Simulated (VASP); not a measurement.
Here is a VASP 6.6.1 calculation.

The input INCAR:

```
PREC     = Accurate       # precision mode
ENCUT    = 400            # plane-wave cutoff, eV
EDIFF    = 1E-6           # SCF threshold, eV
ISMEAR   = 0              # smearing method
SIGMA    = 0.02           # smearing width, eV
LREAL    = False          # projectors in reciprocal space
LASPH    = True           # aspherical terms in the spheres
NELM     = 120            # most SCF steps
ALGO     = Normal         # electronic algorithm
ISIF     = 2              # what is computed and relaxed
LWAVE    = False          # write WAVECAR
LCHARG   = False          # write CHGCAR
LDIPOL   = True         
IDIPOL   = 3            
DIPOL    = 0.5 0.5 0.500
GGA      = PE             # functional
NBANDS   = 16             # bands
GGA_COMPAT= False        
NELMDL   = -8
```

KPOINTS

```
Automatic mesh
0
Gamma
  9 9 1
```

The input POSCAR:

```
GaAs
1.0
    4.1830000000      0.0000000000      0.0000000000
   -2.0915000000      3.6225842640      0.0000000000
    0.0000000000      0.0000000000     28.0000000000
Ga As
1 1
Direct
    0.3333333333      0.6666666667      0.5000000000
    0.6666666667      0.3333333333      0.5000000000
```

Potentials or basis: VASP PAW PBE potentials, release 64 (Ga_d, As).

Launch:

```bash
$ cat potpaw_PBE.64/Ga_d/POTCAR potpaw_PBE.64/As/POTCAR > POTCAR
$ mpirun -np 1 vasp_std > vasp.out
```

**Question.** Predict the band gap on the k mesh.

**Answer.** Zero (bands 9 and 10 overlap by 0.62 eV).

Cost: the PBE single point behind this (2 atoms in its input) took 99 s of wall time on one MPI rank of Intel Xeon 8481C. The host was shared with other jobs.
